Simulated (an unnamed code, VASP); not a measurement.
## One calculation of MnO2, two programs

File INCAR:

```
PREC = Accurate
ENCUT = 800
EDIFF = 1E-6
ISMEAR = -1
SIGMA = 0.05
LREAL = F
LASPH = T
NELM = 300
ALGO = All
ISIF = 2
LWAVE = F
LCHARG = T
ISPIN = 2
MAGMOM = 0 0 0 4.5 0 0 0 0 0 0 0 0
LORBIT = 11
LMAXMIX = 4
LDAU = T
LDAUTYPE = 2
LDAUL = 2 -1
LDAUU = 3.9 0
LDAUJ = 0 0
LDAUPRINT = 1
GGA = PS
LVHAR = T
NBANDS = 66
GGA_COMPAT = F
ISEARCH = 1
KPAR = 4
```

The input KPOINTS:

```
Automatic mesh
0
Gamma
  2 6 4
```

Contents of POSCAR:

```
MnO2
1.0
    9.3200000000      0.0000000000      0.0000000000
    0.0000000000      2.8500000000      0.0000000000
    0.0000000000      0.0000000000      4.4600000000
Mn O
4 8
Direct
    0.6400000000      0.2500000000      0.4800000000
    0.3600000000      0.7500000000      0.5200000000
    0.1400000000      0.2500000000      0.0200000000
    0.8600000000      0.7500000000      0.9800000000
    0.5350000000      0.7500000000      0.2900000000
    0.4650000000      0.2500000000      0.7100000000
    0.0350000000      0.7500000000      0.2100000000
    0.9650000000      0.2500000000      0.7900000000
    0.7850000000      0.2500000000      0.1900000000
    0.2150000000      0.7500000000      0.8100000000
    0.2850000000      0.2500000000      0.3100000000
    0.7150000000      0.7500000000      0.6900000000
```

Input for the unnamed code:

```yaml
crystal:
  lattice:
    - [9.32, 0.0, 0.0]
    - [0.0, 2.85, 0.0]
    - [0.0, 0.0, 4.46]
  atoms:
    - { symbol: Mn, position: [0.64, 0.25, 0.48] }
    - { symbol: Mn, position: [0.36, 0.75, 0.52] }
    - { symbol: Mn, position: [0.14, 0.25, 0.02] }
    - { symbol: Mn, position: [0.86, 0.75, 0.98], spin: 4.5 }
    - { symbol: O, position: [0.535, 0.75, 0.29] }
    - { symbol: O, position: [0.465, 0.25, 0.71] }
    - { symbol: O, position: [0.035, 0.75, 0.21] }
    - { symbol: O, position: [0.965, 0.25, 0.79] }
    - { symbol: O, position: [0.785, 0.25, 0.19] }
    - { symbol: O, position: [0.215, 0.75, 0.81] }
    - { symbol: O, position: [0.285, 0.25, 0.31] }
    - { symbol: O, position: [0.715, 0.75, 0.69] }
magnetization:
  spin_polarized: true
hamiltonian:
  xc: pbesol
  pseudopotentials: { kind: paw }
  hubbard: { sites: [{ species: Mn, l: d, u_eff: 3.9 }] }
basis:
  ecutwfc: 420
kpoints:
  mp_grid: { grid: [2, 6, 4] }
scf:
  occupations: { method: fermi_dirac, width: 0.05 }
  lower_state_search: "off"
output:
  forces: true
  stress: true
  write_density: true
  write_potential: true
  elf: true
  volumetric_format: npy
```

Alike in both runs: task single point; functional PBEsol; k mesh 2 × 6 × 4; occupations fermi-dirac, width 0.05 eV; collinear spin; Hubbard terms Mn d U = 3.9 eV.

|  | VASP | unnamed code |
| --- | --- | --- |
| version | VASP 6.6.1 | unnamed code |
| potentials or method | VASP PAW PBE potentials, release 64 (Mn_pv, O) | PAW, plane waves, scalar-relativistic |
| plane-wave cutoff (eV) | 800 | 420 |
| valence electrons in the cell | 100 | 108 |

```csv
,VASP,unnamed code,unnamed code less VASP
pressure (GPa),3.0,4.7,+1.68
"traceless stress, the component that is largest in VASP (GPa)",-5.33,-5.34,-0.012
rms of the force components (eV/Å),0.839,0.803,-0.0362
net moment per atom (μB),0.00,0.00,0.000
size of the moment on the site where the two differ most (μB),0.95,2.61,+1.659
```

VASP's potentials were made for PBE, not for PBEsol. Site moments also hang on the region over which each program counts them. The programs project onto different local orbitals, so the same U acts differently, and such runs can settle in different states. Atom by atom the forces differ by 0.114 eV/Å (rms over components). VASP's potentials hold 100 valence electrons a cell and the unnamed code's 108, so a difference there can come from the potentials and not from the codes. The unnamed code's warnings: seeded moment not kept.

Run times:

- unnamed code: 31 s of wall time on 4 threads of an Intel Xeon Platinum 8375C (Ice Lake), started by `dft run input.yaml --threads 4 --pin off --max-ram 9216MiB --backend cpu --events-out ev --progress --plain --runs-dir out`.

Each time is that of a single run on a shared host, so it is rough. A time includes anything else that the run computed. The unnamed code was a development build. These times show the scale of the cost.
